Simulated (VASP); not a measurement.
# MnInCoS4 in VASP: single point with r2SCAN

Aim: the single point of MnInCoS4 with r2SCAN.

Everything below comes from runs of VASP 6.6.1. Logs are shortened: lines on timing, memory, paths and dates and some standing lists are left out, and cuts for length are marked.

## 1. The cell of the first run

The typed cell holds 7 atoms: a = 3.773 Å, b = 3.773 Å, c = 12.262 Å, α = 90.00°, β = 90.00°, γ = 120.00°.

## 2. Single point, r2SCAN

The input, POSCAR:

```
MnInCoS4
1.0
    3.7726692600      0.0000000000      0.0000000000
   -1.8863346300      3.2672287100      0.0000000000
    0.0000000000      0.0000000000     12.2623807600
S Co In Mn
4 1 1 1
Direct
    0.0000000000      0.0000000000      0.3420000000
    0.3333000000      0.6667000000      0.1020000000
    0.6667000000      0.3333000000      0.9230000000
    0.3333000000      0.6667000000      0.6110000000
    0.3333000000      0.6667000000      0.2860000000
    0.3333000000      0.6667000000      0.8040000000
    0.0000000000      0.0000000000      0.5370000000
```

The input, INCAR.step1:

```
SYSTEM = MnInCoS4
ALGO = Normal
EDIFF = 1E-4
ENCUT = 520
GGA = PE
ISMEAR = -5
LASPH = .True.
LCHARG = .False.
LMAXMIX = 4
LREAL = .False.
LWAVE = .True.
NELM = 100
PREC = Accurate
SIGMA = 0.0303
```

The input, INCAR.step2:

```
SYSTEM = MnInCoS4
ALGO = Normal
EDIFF = 1E-6
ENCUT = 520
ISIF = 2
ISMEAR = 1
ISTART = 1
LASPH = .True.
LCHARG = .False.
LMAXMIX = 4
LMIXTAU = .True.
LORBIT = 11
LREAL = .False.
LWAVE = .False.
METAGGA = R2SCAN
NELM = 100
PREC = Accurate
SIGMA = 0.0303
```

The input, KPOINTS:

```
k-points
0
Gamma
  8 8 2
  0 0 0
```

Potentials or basis: VASP PAW PBE potentials, release 64 (S, Co, In_d, Mn_pv).

The run is started by

```console
$ cat potpaw_PBE.64/S/POTCAR potpaw_PBE.64/Co/POTCAR potpaw_PBE.64/In_d/POTCAR potpaw_PBE.64/Mn_pv/POTCAR > POTCAR
$ cp INCAR.step1 INCAR
$ mpirun -np 1 vasp_std > vasp.out
$ cp INCAR.step2 INCAR
$ mpirun -np 1 vasp_std > vasp.out
```

OUTCAR:

```text
SYSTEM = MnInCoS4
   EDIFF = 1E-6
   ENCUT = 520
   ISIF = 2
   ISMEAR = 1
   ISTART = 1
   LASPH = .True.
   LORBIT = 11
   LREAL = .False.
   METAGGA = R2SCAN
   NELM = 100
   PREC = Accurate

 ion  position               nearest neighbor table
   1  0.000  0.000  0.342-   5 2.28   5 2.28   5 2.28   7 2.39
   2  0.333  0.667  0.102-   5 2.26
   3  0.667  0.333  0.923-   6 2.62   6 2.62   6 2.62
   4  0.333  0.667  0.611-   7 2.36   7 2.36   7 2.36   6 2.37
   5  0.333  0.667  0.286-   2 2.26   1 2.28   1 2.28   1 2.28
   6  0.333  0.667  0.804-   4 2.37   3 2.62   3 2.62   3 2.62
   7  0.000  0.000  0.537-   4 2.36   4 2.36   4 2.36   1 2.39

  LATTYP: Found a hexagonal cell.
 ALAT       =     3.7726692600
 C/A-ratio  =     3.2503195788

  Lattice vectors:

 A1 = (   3.7726692600,   0.0000000000,   0.0000000000)
 A2 = (  -1.8863346300,   3.2672287100,   0.0000000000)
 A3 = (   0.0000000000,   0.0000000000,  12.2623807600)

Analysis of symmetry for initial positions (statically):
=====================================================================
 Subroutine PRICEL returns:
 Original cell was already a primitive cell.

 Routine SETGRP: Setting up the symmetry group for a
 hexagonal supercell.

 Subroutine GETGRP returns: Found  2 space group operations
 (whereof  2 operations were pure point group operations)
 out of a pool of 24 trial point group operations.

The static configuration has the point symmetry C_1h.

Analysis of symmetry for dynamics (positions and initial velocities):
=====================================================================
 Subroutine PRICEL returns:
 Original cell was already a primitive cell.

 Routine SETGRP: Setting up the symmetry group for a
 hexagonal supercell.

 Subroutine GETGRP returns: Found  2 space group operations
 (whereof  2 operations were pure point group operations)
 out of a pool of 24 trial point group operations.

The dynamic configuration has the point symmetry C_1h.

 Subroutine INISYM returns: Found  2 space group operations
 (whereof  2 operations are pure point group operations),
 and found     1 'primitive' translations

----------------------------------------------------------------------------------------

                                     Primitive cell

  volume of cell :     151.1482

  direct lattice vectors                    reciprocal lattice vectors
     3.772669260  0.000000000  0.000000000     0.265064317  0.153034894  0.000000000
    -1.886334630  3.267228710  0.000000000     0.000000000  0.306069788  0.000000000
     0.000000000  0.000000000 12.262380760     0.000000000  0.000000000  0.081550232

  length of vectors
     3.772669260  3.772670378 12.262380760     0.306069879  0.306069788  0.081550232

  position of ions in fractional coordinates (direct lattice)
     0.000000000  0.000000000  0.342000000
     0.333300000  0.666700000  0.102000000
     0.666700000  0.333300000  0.923000000
     0.333300000  0.666700000  0.611000000
     0.333300000  0.666700000  0.286000000
     0.333300000  0.666700000  0.804000000
     0.000000000  0.000000000  0.537000000

  ion indices of the primitive-cell ions
   primitive index   ion index
                 1           1
                 2           2
                 3           3
                 4           4
                 5           5
                 6           6
                 7           7

----------------------------------------------------------------------------------------

 KPOINTS: k-points

Automatic generation of k-mesh.
 Grid dimensions read from file:
 generate k-points for:    8    8    2

 Generating k-lattice:

  Cartesian coordinates                     Fractional coordinates (reciprocal lattice)
     0.033133040  0.019129362  0.000000000     0.125000000 -0.000000000  0.000000000
     0.000000000  0.038258724  0.000000000     0.000000000  0.125000000  0.000000000
     0.000000000  0.000000000  0.040775116     0.000000000  0.000000000  0.500000000

  Length of vectors
     0.038258735  0.038258724  0.040775116

  Shift w.r.t. Gamma in fractional coordinates (k-lattice)
     0.000000000  0.000000000  0.000000000

 Subroutine IBZKPT returns following result:
 ===========================================

 Found     42 irreducible k-points:

 Following reciprocal coordinates:
            Coordinates               Weight
  0.000000  0.000000  0.000000      1.000000
  0.125000  0.000000  0.000000      4.000000
 -0.125000  0.125000  0.000000      2.000000
  0.250000  0.000000  0.000000      4.000000
 -0.250000  0.250000  0.000000      2.000000
  0.375000  0.000000  0.000000      4.000000
[... 16 lines left out ...]
  0.125000  0.000000  0.500000      4.000000
 -0.125000  0.125000  0.500000      2.000000
 [... further k-points ...]
   k-points           NKPTS =     42   k-points in BZ     NKDIM =     42   number of bands    NBANDS=     35
   number of dos      NEDOS =    301   number of ions     NIONS =      7
   total plane-waves  NPLWV =  75264
   dimension x,y,z NGX =    28 NGY =   28 NGZ =   96
   dimension x,y,z NGXF=    56 NGYF=   56 NGZF=  192
   ions per type =               4   1   1   1
   NGX,Y,Z   is equivalent  to a cutoff of  12.34, 12.34, 13.02 a.u.
   NGXF,Y,Z  is equivalent  to a cutoff of  24.68, 24.68, 26.03 a.u.
 SYSTEM =  MnInCoS4
   PREC   = accura    normal or accurate (medium, high low for compatibility)
   ISTART =      1    job   : 0-new  1-cont  2-samecut
   ICHARG =      0    charge: 1-file 2-atom 10-const
   ISPIN  =      1    spin polarized calculation?
   LNONCOLLINEAR =      F non collinear calculations
   LSORBIT =      F    spin-orbit coupling
   LASPH  =      T    aspherical Exc in radial PAW
   ENCUT  =  520.0 eV  38.22 Ry    6.18 a.u.   7.01  7.01 22.80*2*pi/ulx,y,z
   NELM   =    100;   NELMIN=  2; NELMDL=  0     # of ELM steps
   EDIFF  = 0.1E-05   stopping-criterion for ELM
   LREAL  =      F    real-space projection
   EDIFFG = 0.1E-04   stopping-criterion for IOM
   NSW    =      0    number of steps for IOM
   IBRION =     -1    ionic relax: 0-MD 1-quasi-New 2-CG
   NFREE  =      0    steps in history (QN), initial steepest desc. (CG)
   ISIF   =      2    stress and relaxation
   ISYM   =      2    0-nonsym 1-usesym 2-fastsym
   POTIM  = 0.5000    time-step for ionic-motion
   TEBEG  =    0.0;   TEEND  =   0.0 temperature during run
   PSTRESS=    0.0 pullay stress
   NELECT =      59.0000    total number of electrons
   NUPDOWN=      -1.0000    fix difference up-down
   EMIN   =  10.00;   EMAX   =-10.00  energy-range for DOS
   EFERMI =   0.00;   METHOD = LEGACY
   ISMEAR =     1;   SIGMA  =   0.03  broadening in eV -4-tet -1-fermi 0-gaus
   EFERMI_NEDOS =   21; number of points for ismear=-14 and -15
   IALGO  =     38    algorithm
   IMIX   =      4    mixing-type and parameters
     AMIX     =   0.40;   BMIX     =  1.00
     AMIX_MAG =   1.60;   BMIX_MAG =  1.00
  volume/ion in A,a.u.               =      21.59       145.71
  Fermi-wavevector in a.u.,A,eV,Ry     =   1.196441  2.260945 19.476334  1.431470
  Thomas-Fermi vector in A             =   2.332381
   LORBIT       =     11    0 simple, 1 ext, 2 COOP (PROOUT), +10 PAW based schemes
   METAGGA = R2SCAN    functional components
   LHFCALC =     F    Hartree Fock is set to
   AEXX    =    0.0000 exact exchange contribution
   IVDW    =     0    specifies the selected vdW correction
   LEPSILON=     F    determine dielectric tensor
   LRPA    =     F    only Hartree local field effects (RPA)
 non-spin polarized calculation
 Methfessel and Paxton  Order N= 1 SIGMA  =   0.03
  energy-cutoff  :      520.00
  volume of cell :      151.15
 maximum number of plane-waves:      4089
   NGX = 13   NGY = 13   NGZ = 45

 number of electron      59.0000019 magnetization

 Free energy of the ion-electron system (eV)
  ---------------------------------------------------
  ext. energy  EPLUGINS =         0.00000000
  ---------------------------------------------------
  free energy    TOTEN  =       -81.67183961 eV

  energy without entropy =      -81.67157595  energy(sigma->0) =      -81.67175172

 E-fermi :   4.5229     XC(G=0): -10.1665

 val. band max:        4.5199426405   @ k =   0.3750   0.3750   0.0000
 cond. band min:       4.5254812227   @ k =   0.1250   0.1250   0.0000
 fundamental gap:      0.0055385822
 Fermi energy:         4.5228911692

 k-point     1 :       0.0000    0.0000    0.0000
  band No.  band energies     occupation
      1     -45.0468      2.00000
      2     -44.8974      2.00000
      3     -44.8973      2.00000
      4     -11.6344      2.00000
      5     -11.0527      2.00000
      6     -11.0527      2.00000
[... 27 lines left out ...]
     34       6.3773      0.00000
     35       6.3774      0.00000

 k-point     2 :       0.1250    0.0000    0.0000
  band No.  band energies     occupation
      1     -45.0467      2.00000
      2     -44.8983      2.00000
      3     -44.8976      2.00000
      4     -11.6120      2.00000
      5     -11.1074      2.00000
      6     -11.0388      2.00000
[... 27 lines left out ...]
     34       6.2691      0.00000
     35       6.4951      0.00000
[... 796 lines left out ...]
     34       6.2485      0.00000
     35       6.7320      0.00000

 k-point    24 :      -0.1250    0.1250    0.5000
  band No.  band energies     occupation
      1     -45.0467      2.00000
      2     -44.8983      2.00000
      3     -44.8975      2.00000
      4     -11.6119      2.00000
      5     -11.1073      2.00000
      6     -11.0388      2.00000
[... 27 lines left out ...]
     34       6.2483      0.00000
     35       6.7320      0.00000

 [... further k-points ...]

------------------------ aborting loop because EDIFF is reached ----------------------------------------

  FORCE on cell =-STRESS in cart. coord.  units (eV):
  Direction    XX          YY          ZZ          XY          YZ          ZX
  --------------------------------------------------------------------------------------
  -------------------------------------------------------------------------------------
  Total       -8.6361260     -8.6356827    -11.3224488      0.0003898      0.0008892     -0.0015358
  in kB      -91.5432828    -91.5385845   -120.0184129      0.0041315      0.0094259     -0.0162793
  external PRESSURE =    -101.0334267 kB  Pullay stress =       0.0000000 kB

 VOLUME and BASIS-vectors are now :
 -----------------------------------------------------------------------------
  energy-cutoff  :      520.00
  volume of cell :      151.15
      direct lattice vectors                 reciprocal lattice vectors
     3.772669260  0.000000000  0.000000000     0.265064317  0.153034894  0.000000000
    -1.886334630  3.267228710  0.000000000     0.000000000  0.306069788  0.000000000
     0.000000000  0.000000000 12.262380760     0.000000000  0.000000000  0.081550232

 POSITION                                       TOTAL-FORCE (eV/Angst)
 -----------------------------------------------------------------------------------
      0.00000      0.00000      4.19373        -0.000860      0.000497      0.359579
     -0.00019      2.17826      1.25076        -0.000000      0.000000      2.933324
      1.88652      1.08897     11.31818        -0.001218      0.000703     -1.924815
     -0.00019      2.17826      7.49231         0.001006     -0.000581     -2.508136
     -0.00019      2.17826      3.50704         0.000781     -0.000451     -1.153790
     -0.00019      2.17826      9.85895         0.001101     -0.000636      2.800201
      0.00000      0.00000      6.58490        -0.000810      0.000468     -0.506363
 -----------------------------------------------------------------------------------
    total drift:                                0.000009      0.000001      0.004719

  FREE ENERGIE OF THE ION-ELECTRON SYSTEM (eV)
  ---------------------------------------------------
  free  energy   TOTEN  =       -81.6718396100 eV

  energy  without entropy=      -81.6715759511  energy(sigma->0) =      -81.67175172

 total charge

# of ion       s       p       d       tot
------------------------------------------
    1        1.318   2.317   0.000   3.635
    2        1.376   2.177   0.000   3.553
    3        1.380   2.246   0.000   3.627
    4        1.307   2.392   0.000   3.700
    5        0.403   0.401   7.293   8.098
    6        0.823   0.674   9.920  11.417
    7        0.260   6.183   5.145  11.587
--------------------------------------------------
tot          6.868  16.390  22.358  45.617
```

Run time: 17 min. Hardware: 1 thread of Intel Xeon Platinum 8259CL at 2.50GHz (Skylake/Cascade Lake), shared host; peak memory 0.45 GiB.

Results:

```
Free energy                                           : -81.6718 eV
Pressure                                              : -10.1 GPa
Largest force                                         : 2.933 eV/Å
Band gap on the k mesh                                : zero (an odd number of electrons rules out a gap without spin polarisation)
Valence electrons inside the program's atomic spheres : S 3.63, 3.55, 3.70 (each value once); Co 8.10; In 11.42; Mn 11.59
```

Forces in eV/Å, atoms in the order of the input:
```
S   -0.001  0.000  0.360
S    0.000  0.000  2.933
S   -0.001  0.001 -1.925
S    0.001 -0.001 -2.508
Co   0.001  0.000 -1.154
In   0.001 -0.001  2.800
Mn  -0.001  0.000 -0.506
```

Caveat: the cell stands under tension; the PAW data sets were made with another functional, which shifts forces and pressure a little; spin-orbit coupling is left out, which moves the levels of the heavy elements; an odd number of electrons without spin polarisation forces a metal; a magnetic or distorted state may lie lower; the run has no spin polarisation; semilocal functionals often make such compounds metallic where correlation or magnetic order opens a gap, which also shifts bond lengths. Spin polarisation is off, so any magnetic state and its effect on volume and gap are missing.
